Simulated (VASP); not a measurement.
# MoH3 (P1) in VASP: notebook, part 2 of 2

VASP 6.6.1. The steps go on from the part before.

### 3 Single point, PBE

Contents of INCAR:

```
PREC = Accurate ; ENCUT = 520
EDIFF = 1E-6 ; ISMEAR = 0
SIGMA = 0.1 ; LREAL = False
LASPH = True ; NELM = 80
ALGO = Normal ; ISIF = 2
LWAVE = False ; LCHARG = False
GGA = PE ; NBANDS = 27
```

Contents of KPOINTS:

```
Automatic mesh
0
Gamma
  10 8 8
```

Contents of POSCAR:

```
MoH3
1.0
    2.9832142824      0.0043029146     -0.0151675932
   -0.0462568992      4.3657335322     -0.0045385873
   -0.4580913429     -1.9935649872      4.2279678640
H Mo
6 2
Direct
    0.1002284795      0.3811633388      0.0778670314
    0.1035958535      0.9149375765      0.3035267473
    0.7659581535      0.6369828840      0.6963900899
    0.4070859615      0.7578913495      0.9673829127
    0.7082584180      0.0716923213      0.6925162352
    0.5716134346      0.2428290013      0.3030892759
    0.2332147864      0.3362936041      0.6538199264
    0.6100449127      0.6582099239      0.3054077815
```

Potentials or basis: VASP PAW PBE potentials, release 64 (H, Mo_sv).

Run with:

```bash
$ cat potpaw_PBE.64/H/POTCAR potpaw_PBE.64/Mo_sv/POTCAR > POTCAR
$ mpirun -np 1 vasp_std > vasp.out
```

OUTCAR:

```text
PREC = Accurate
   ENCUT = 520
   EDIFF = 1E-6
   ISMEAR = 0
   LREAL = False
   LASPH = True
   NELM = 80
   ISIF = 2
   GGA = PE

 ion  position               nearest neighbor table
   1  0.100  0.381  0.078-   8 1.86   7 2.00   8 2.00
   2  0.104  0.915  0.304-   8 1.85   7 1.88   8 1.89
   3  0.766  0.637  0.696-   8 1.89   7 1.89   7 1.99
   4  0.407  0.758  0.967-   7 1.83   8 1.86
   5  0.708  0.072  0.693-   7 1.88   8 1.94   7 2.01
   6  0.572  0.243  0.303-   8 1.81   7 1.92
   7  0.233  0.336  0.654-   4 1.83   2 1.88   5 1.88   3 1.89   6 1.92   3 1.99   1 2.00   5 2.01
                             8 2.87   8 2.87   8 3.01   8 3.08   8 3.17
   8  0.610  0.658  0.305-   6 1.81   2 1.85   1 1.86   4 1.86   3 1.89   2 1.89   5 1.94   1 2.00
                             7 2.87   7 2.87   7 3.01   7 3.08   7 3.17

  LATTYP: Found a triclinic cell.
 ALAT       =     4.3659809406
 B/A-ratio  =     1.2059820033
 C/A-ratio  =     1.3692053990
 COS(alpha) =     0.0006770352
 COS(beta)  =     0.4015232047
 COS(gamma) =     0.8240171046

  Lattice vectors:

 A1 = (   0.0462568992,  -4.3657335322,   0.0045385873)
 A2 = (  -2.9369573832,  -4.3700364468,   0.0197061805)
 A3 = (   3.4875625245,  -2.3678656304,  -4.2385968699)

Analysis of symmetry for initial positions (statically):
=====================================================================
 Subroutine PRICEL returns:
 Original cell was already a primitive cell.

 Routine SETGRP: Setting up the symmetry group for a
 triclinic supercell.

 Subroutine GETGRP returns: Found  1 space group operations
 (whereof  1 operations were pure point group operations)
 out of a pool of  2 trial point group operations.

The static configuration has the point symmetry C_1 .

Analysis of symmetry for dynamics (positions and initial velocities):
[... 145 lines left out ...]
  Fermi-wavevector in a.u.,A,eV,Ry     =   1.394533  2.635286 26.459568  1.944723
  Thomas-Fermi vector in A             =   2.518073
   LORBIT       =      0    0 simple, 1 ext, 2 COOP (PROOUT), +10 PAW based schemes
   GGA     = PE    functional components
   LHFCALC =     F    Hartree Fock is set to
   AEXX    =    0.0000 exact exchange contribution
   IVDW    =     0    specifies the selected vdW correction
   LEPSILON=     F    determine dielectric tensor
   LRPA    =     F    only Hartree local field effects (RPA)
 non-spin polarized calculation
 Gauss-broadening in eV      SIGMA  =   0.10
  energy-cutoff  :      520.00
  volume of cell :       55.01
 maximum number of plane-waves:      1501
 NGX is ok and might be reduce to    24

 number of electron      33.9999999 magnetization

 Free energy of the ion-electron system (eV)
  ---------------------------------------------------
  ext. energy  EPLUGINS =         0.00000000
  ---------------------------------------------------
  free energy    TOTEN  =       -40.53004550 eV

  energy without entropy =      -40.51777794  energy(sigma->0) =      -40.52391172

 E-fermi :   7.5225     XC(G=0): -11.5914

 val. band max:        7.5205198721   @ k =   0.3000   0.1250   0.1250
 cond. band min:       7.5258585747   @ k =  -0.2000   0.1250   0.5000
 fundamental gap:      0.0053387025
 Fermi energy:         7.5225168456

 k-point     1 :       0.0000    0.0000    0.0000
  band No.  band energies     occupation
      1     -53.8567      2.00000
      2     -53.7424      2.00000
      3     -28.2161      2.00000
      4     -28.1088      2.00000
      5     -27.8073      2.00000
      6     -27.7602      2.00000
[... 709 lines left out ...]
     26      15.4522      0.00000
     27      16.5323      0.00000

 [... further k-points ...]

------------------------ aborting loop because EDIFF is reached ----------------------------------------

  FORCE on cell =-STRESS in cart. coord.  units (eV):
  Direction    XX          YY          ZZ          XY          YZ          ZX
  --------------------------------------------------------------------------------------
  -------------------------------------------------------------------------------------
  Total        0.0252516      0.0082005      0.0085810      0.0020240      0.0071625      0.0053136
  in kB        0.7355003      0.2388535      0.2499379      0.0589529      0.2086202      0.1547697
  external PRESSURE =       0.4080972 kB  Pullay stress =       0.0000000 kB

 VOLUME and BASIS-vectors are now :
 -----------------------------------------------------------------------------
  energy-cutoff  :      520.00
  volume of cell :       55.01
      direct lattice vectors                 reciprocal lattice vectors
     2.983214282  0.004302915 -0.015167593     0.335397100  0.003593222  0.038033834
    -0.046256899  4.365733532 -0.004538587     0.000218973  0.229171263  0.108082211
    -0.458091343 -1.993564987  4.227967864     0.001203453  0.000258898  0.236772713

 POSITION                                       TOTAL-FORCE (eV/Angst)
 -----------------------------------------------------------------------------------
      0.24570      1.50926      0.32597        -0.001517     -0.004108     -0.000986
      0.12768      3.38972      1.27758         0.000180      0.002911     -0.003621
      1.93654      1.39589      2.92981        -0.000252      0.003031      0.006608
      0.73622      1.38196      4.08045        -0.000462      0.005895     -0.000789
      1.79233     -1.06454      2.91687         0.000689     -0.002360      0.003971
      1.55517      0.45836      1.27168         0.001285     -0.005036     -0.004876
      0.38066      0.16574      2.75927        -0.001865     -0.001300      0.001563
      1.64954      2.26734      1.27901         0.001943      0.000967     -0.001871
 -----------------------------------------------------------------------------------
    total drift:                                0.000080      0.000031     -0.000130

  FREE ENERGIE OF THE ION-ELECTRON SYSTEM (eV)
  ---------------------------------------------------
  free  energy   TOTEN  =       -40.5300454995 eV

  energy  without entropy=      -40.5177779406  energy(sigma->0) =      -40.52391172
```

OSZICAR:

```text
N       E                     dE             d eps       ncg     rms          rms(c)
DAV:   1     0.314626156247E+03    0.31463E+03   -0.20297E+04 17776   0.125E+03
DAV:   2    -0.348110586960E+02   -0.34944E+03   -0.33961E+03 19711   0.385E+02
DAV:   3    -0.435430805415E+02   -0.87320E+01   -0.85832E+01 21302   0.618E+01
DAV:   4    -0.435981539310E+02   -0.55073E-01   -0.54984E-01 19500   0.498E+00
DAV:   5    -0.435985437963E+02   -0.38987E-03   -0.38986E-03 19391   0.414E-01    0.313E+01
DAV:   6    -0.407253712407E+02    0.28732E+01   -0.60674E+00 18557   0.183E+01    0.668E+00
DAV:   7    -0.406138152367E+02    0.11156E+00   -0.71835E-01 18743   0.580E+00    0.315E+00
DAV:   8    -0.405708936044E+02    0.42922E-01   -0.49230E-01 18474   0.417E+00    0.232E+00
DAV:   9    -0.405289158893E+02    0.41978E-01   -0.12635E-01 18047   0.234E+00    0.253E-01
DAV:  10    -0.405295509383E+02   -0.63505E-03   -0.38329E-03 19398   0.432E-01    0.144E-01
DAV:  11    -0.405299283338E+02   -0.37740E-03   -0.35708E-04 18198   0.128E-01    0.592E-02
DAV:  12    -0.405300295123E+02   -0.10118E-03   -0.75072E-05 19199   0.495E-02    0.170E-02
DAV:  13    -0.405300443744E+02   -0.14862E-04   -0.14473E-05 17292   0.239E-02    0.424E-03
DAV:  14    -0.405300454933E+02   -0.11188E-05   -0.12365E-06 17729   0.676E-03    0.211E-03
DAV:  15    -0.405300454995E+02   -0.62078E-08   -0.22992E-07 11908   0.271E-03
   1 F= -.40530045E+02 E0= -.40523912E+02  d E =-.122676E-01
```

Run time: 5.5 min. Hardware: 1 thread of Intel Xeon Platinum 8259CL at 2.50GHz (Skylake/Cascade Lake), shared host; peak memory 0.47 GiB.

Results:

- Free energy: -40.5300 eV
- Pressure: 0.0 GPa
- Largest force: 0.007 eV/Å
- Band gap on the k mesh: zero (bands 17 and 18 overlap by 1.39 eV)

Forces in eV/Å, atoms in the order of the input:
```
H   -0.002 -0.004 -0.001
H    0.000  0.003 -0.004
H    0.000  0.003  0.007
H    0.000  0.006 -0.001
H    0.001 -0.002  0.004
H    0.001 -0.005 -0.005
Mo  -0.002 -0.001  0.002
Mo   0.002  0.001 -0.002
```

Levels at points of the mesh, in eV from the Fermi level:
| k point | band 15 | band 16 | band 17 | band 18 | band 19 | band 20 |
| --- | --- | --- | --- | --- | --- | --- |
| (0.00, 0.00, 0.00) | -2.11 | -0.73 | 0.01 | 0.59 | 1.18 | 1.47 |
| (0.50, 0.00, 0.00) | -2.13 | -0.69 | 0.83 | 1.11 | 1.51 | 2.68 |
| (0.00, 0.50, 0.00) | -1.92 | -1.37 | -0.62 | -0.55 | 0.71 | 1.23 |
| (0.50, 0.50, 0.00) | -2.17 | -1.78 | -0.81 | 0.15 | 1.91 | 2.14 |
| (0.00, 0.00, 0.50) | -2.27 | -1.69 | -0.76 | 0.36 | 0.58 | 1.38 |
| (0.50, 0.00, 0.50) | -2.53 | -1.89 | -0.42 | 0.56 | 1.04 | 2.55 |
| (0.00, 0.50, 0.50) | -2.03 | -0.80 | -0.73 | -0.49 | 0.85 | 1.16 |
| (0.50, 0.50, 0.50) | -2.30 | -1.63 | -0.17 | 0.17 | 1.30 | 1.97 |
